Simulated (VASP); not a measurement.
# HfN (Fm-3m) in VASP: single point with PBE

Aim: the single point of HfN with PBE.

Program: VASP 6.6.1. These are calculated values, not measurements. Logs are shortened: lines on timing, memory, paths and dates and some standing lists are left out, and cuts for length are marked.

### Step 1. The cell of the first run

Symmetry: Fm-3m, No. 225, cubic system. The conventional cell has a = 4.548 Å, b = 4.548 Å, c = 4.548 Å, α = 90.00°, β = 90.00°, γ = 90.00°. Within 3.0 Å of Hf (site symmetry m-3m) lie 6 N at 2.27 Å. Within 3.0 Å of N (site symmetry m-3m) lie 6 Hf at 2.27 Å.

### Step 2. Single point, PBE

Contents of POSCAR:

```
HfN
1.0
    0.0000000000      2.2738954817      2.2738954817
    2.2738954817      0.0000000000      2.2738954817
    2.2738954817      2.2738954817      0.0000000000
Hf N
1 1
Direct
    0.0000000000      0.0000000000      0.0000000000
    0.5000000000      0.5000000000      0.5000000000
```

Contents of INCAR.step1:

```
SYSTEM = HfN
PREC     = Accurate       ! precision mode
ENCUT    = 520            ! plane-wave cutoff, eV
EDIFF    = 1E-6           ! SCF threshold, eV
ISMEAR   = 0              ! smearing method
SIGMA    = 0.1            ! smearing width, eV
LREAL    = .False.        ! projectors in reciprocal space
LASPH    = .True.         ! aspherical terms in the spheres
NELM     = 120            ! most SCF steps
ALGO     = Normal         ! electronic algorithm
ISIF     = 2              ! what is computed and relaxed
LWAVE    = .False.        ! write WAVECAR
LCHARG   = .True.         ! write CHGCAR
LMAXMIX  = 4              ! l up to which the mixer works
GGA      = PE             ! functional
NBANDS   = 14             ! bands
GGA_COMPAT= .False.      
NEDOS    = 2001           ! points of the DOS
LORBIT   = 11             ! projections on sites
```

Contents of KPOINTS.step1:

```
Automatic mesh
0
Gamma
  16 16 16
  0 0 0
```

Contents of INCAR.step2:

```
SYSTEM = HfN
PREC     = Accurate       ! precision mode
ENCUT    = 520            ! plane-wave cutoff, eV
EDIFF    = 1E-6           ! SCF threshold, eV
ISMEAR   = -5             ! smearing method
SIGMA    = 0.1            ! smearing width, eV
LREAL    = .False.        ! projectors in reciprocal space
LASPH    = .True.         ! aspherical terms in the spheres
NELM     = 120            ! most SCF steps
ALGO     = Normal         ! electronic algorithm
ISIF     = 2              ! what is computed and relaxed
LWAVE    = .False.        ! write WAVECAR
LCHARG   = .False.        ! write CHGCAR
LMAXMIX  = 4              ! l up to which the mixer works
GGA      = PE             ! functional
LORBIT   = 11             ! projections on sites
NEDOS    = 1001           ! points of the DOS
ICHARG   = 11             ! starting density
GGA_COMPAT= .False.
```

Contents of KPOINTS.step2:

```
Automatic mesh
0
Gamma
  24 24 24
  0 0 0
```

Potentials or basis: VASP PAW PBE potentials, release 64 (Hf_pv, N).

The run is started by

```sh
> cat potpaw_PBE.64/Hf_pv/POTCAR potpaw_PBE.64/N/POTCAR > POTCAR
> cp INCAR.step1 INCAR
> cp KPOINTS.step1 KPOINTS
> mpirun -np 1 vasp_std > vasp.out
> cp INCAR.step2 INCAR
> cp KPOINTS.step2 KPOINTS
> mpirun -np 1 vasp_std > vasp.out
```

OUTCAR:

```text
SYSTEM = HfN
   PREC = Accurate
   ENCUT = 520
   EDIFF = 1E-6
   ISMEAR = -5
   LREAL = .False.
   LASPH = .True.
   NELM = 120
   ISIF = 2
   GGA = PE
   LORBIT = 11
   ICHARG = 11

 ion  position               nearest neighbor table
   1  0.000  0.000  0.000-   2 2.27   2 2.27   2 2.27   2 2.27   2 2.27   2 2.27
   2  0.500  0.500  0.500-   1 2.27   1 2.27   1 2.27   1 2.27   1 2.27   1 2.27

  LATTYP: Found a face centered cubic cell.
 ALAT       =     4.5477909634

  Lattice vectors:

 A1 = (   0.0000000000,   2.2738954817,   2.2738954817)
 A2 = (   2.2738954817,   0.0000000000,   2.2738954817)
 A3 = (   2.2738954817,   2.2738954817,   0.0000000000)

Analysis of symmetry for initial positions (statically):
=====================================================================
 Subroutine PRICEL returns:
 Original cell was already a primitive cell.

 Routine SETGRP: Setting up the symmetry group for a
 face centered cubic supercell.

 Subroutine GETGRP returns: Found 48 space group operations
 (whereof 48 operations were pure point group operations)
 out of a pool of 48 trial point group operations.

The static configuration has the point symmetry O_h .

Analysis of symmetry for dynamics (positions and initial velocities):
=====================================================================
 Subroutine PRICEL returns:
 Original cell was already a primitive cell.

 Routine SETGRP: Setting up the symmetry group for a
 face centered cubic supercell.

 Subroutine GETGRP returns: Found 48 space group operations
 (whereof 48 operations were pure point group operations)
 out of a pool of 48 trial point group operations.

The dynamic configuration has the point symmetry O_h .

 Subroutine INISYM returns: Found 48 space group operations
 (whereof 48 operations are pure point group operations),
 and found     1 'primitive' translations

----------------------------------------------------------------------------------------

                                     Primitive cell

  volume of cell :      23.5148

  direct lattice vectors                    reciprocal lattice vectors
     0.000000000  2.273895482  2.273895482    -0.219886975  0.219886975  0.219886975
     2.273895482  0.000000000  2.273895482     0.219886975 -0.219886975  0.219886975
     2.273895482  2.273895482  0.000000000     0.219886975  0.219886975 -0.219886975

  length of vectors
[... 98 lines left out ...]
   EFERMI =   0.00;   METHOD = LEGACY
   ISMEAR =    -5;   SIGMA  =   0.10  broadening in eV -4-tet -1-fermi 0-gaus
   EFERMI_NEDOS =   21; number of points for ismear=-14 and -15
   IALGO  =     38    algorithm
   IMIX   =      4    mixing-type and parameters
     AMIX     =   0.40;   BMIX     =  1.00
     AMIX_MAG =   1.60;   BMIX_MAG =  1.00
  volume/ion in A,a.u.               =      11.76        79.34
  Fermi-wavevector in a.u.,A,eV,Ry     =   1.409261  2.663117 27.021394  1.986016
  Thomas-Fermi vector in A             =   2.531335
   LORBIT       =     11    0 simple, 1 ext, 2 COOP (PROOUT), +10 PAW based schemes
   GGA     = PE    functional components
   LHFCALC =     F    Hartree Fock is set to
   AEXX    =    0.0000 exact exchange contribution
   IVDW    =     0    specifies the selected vdW correction
   LEPSILON=     F    determine dielectric tensor
   LRPA    =     F    only Hartree local field effects (RPA)
 non-spin polarized calculation
 Fermi weights with tetrahedron method with Bloechl corrections
  energy-cutoff  :      520.00
  volume of cell :       23.51
 maximum number of plane-waves:       648

 number of electron      15.0000000 magnetization

 Free energy of the ion-electron system (eV)
  ---------------------------------------------------
  ext. energy  EPLUGINS =         0.00000000
  ---------------------------------------------------
  free energy    TOTEN  =       -21.75558095 eV

  energy without entropy =      -21.75558095  energy(sigma->0) =      -21.75558095

 E-fermi :   8.2264     XC(G=0): -12.6291

 val. band max:        8.2805325698   @ k =  -0.1250   0.0833   0.0000
 cond. band min:       8.1752269970   @ k =  -0.0833   0.0833   0.0000
 fundamental gap:     -0.1053055728
 Fermi energy:         8.2264043686

 k-point     1 :       0.0000    0.0000    0.0000
  band No.  band energies     occupation
      1     -23.0214      2.00000
      2     -23.0214      2.00000
      3     -23.0214      2.00000
      4      -9.1829      2.00000
      5       5.2059      2.00000
      6       5.2059      2.00000
      7       5.2059      2.00000
      8       7.8736      2.00000
      9       7.8736      2.00000
     10       7.8736      2.00000
     11       9.8201      0.00000
[... 309 lines left out ...]
 k-point    24 :       0.4583    0.0417    0.0000
  band No.  band energies     occupation
      1     -23.8792      2.00000
      2     -23.1071      2.00000
      3     -23.1066      2.00000
      4      -6.6939      2.00000
      5      -0.3720      2.00000
      6       2.1715      2.00000
      7       2.2367      2.00000
      8      10.6970      0.00000
      9      11.5900      0.00000
     10      11.7668      0.00000
     11      13.0756      0.00000

 [... further k-points ...]

------------------------ aborting loop because EDIFF is reached ----------------------------------------

  FORCE on cell =-STRESS in cart. coord.  units (eV):
  Direction    XX          YY          ZZ          XY          YZ          ZX
  --------------------------------------------------------------------------------------
  -------------------------------------------------------------------------------------
  Total       -0.3459777     -0.3459777     -0.3459777     -0.0000000      0.0000000     -0.0000000
  in kB      -23.5731238    -23.5731238    -23.5731238     -0.0000000      0.0000000     -0.0000000
  external PRESSURE =     -23.5731238 kB  Pullay stress =       0.0000000 kB

 VOLUME and BASIS-vectors are now :
 -----------------------------------------------------------------------------
  energy-cutoff  :      520.00
  volume of cell :       23.51
      direct lattice vectors                 reciprocal lattice vectors
     0.000000000  2.273895482  2.273895482    -0.219886975  0.219886975  0.219886975
     2.273895482  0.000000000  2.273895482     0.219886975 -0.219886975  0.219886975
     2.273895482  2.273895482  0.000000000     0.219886975  0.219886975 -0.219886975

 POSITION                                       TOTAL-FORCE (eV/Angst)
 -----------------------------------------------------------------------------------
      0.00000      0.00000      0.00000        -0.000000     -0.000000     -0.000000
      2.27390      2.27390      2.27390         0.000000      0.000000      0.000000
 -----------------------------------------------------------------------------------
    total drift:                                0.000000     -0.000000     -0.000000

  FREE ENERGIE OF THE ION-ELECTRON SYSTEM (eV)
  ---------------------------------------------------
  free  energy   TOTEN  =       -21.7555809465 eV

  energy  without entropy=      -21.7555809465  energy(sigma->0) =      -21.75558095

 total charge

# of ion       s       p       d       tot
------------------------------------------
    1        0.286   6.547   1.730   8.563
    2        1.232   2.498   0.000   3.730
--------------------------------------------------
tot          1.518   9.045   1.730  12.293
```

Run time: 60 s. Hardware: 1 thread of Intel Xeon 8481C, shared host; peak memory 0.24 GiB.

Results:

* Valence electrons inside the program's atomic spheres: Hf 8.56; N 3.73

Levels at points of the mesh, in eV from the Fermi level:
```csv
k point,band 4,band 5,band 6,band 7,band 8,band 9,band 10,band 11
"(0.00, 0.00, 0.00)",-17.41,-3.02,-3.02,-3.02,-0.35,-0.35,-0.35,1.59
"(0.50, 0.00, 0.00)",-14.80,-8.79,-6.10,-6.10,3.17,3.59,3.59,4.31
"(0.50, 0.50, 0.00)",-16.32,-5.43,-3.74,-3.70,-3.70,3.98,5.35,5.35
```

Caveat: spin-orbit coupling is left out, which moves the levels of the heavy elements; an odd number of electrons without spin polarisation forces a metal; a magnetic or distorted state may lie lower.
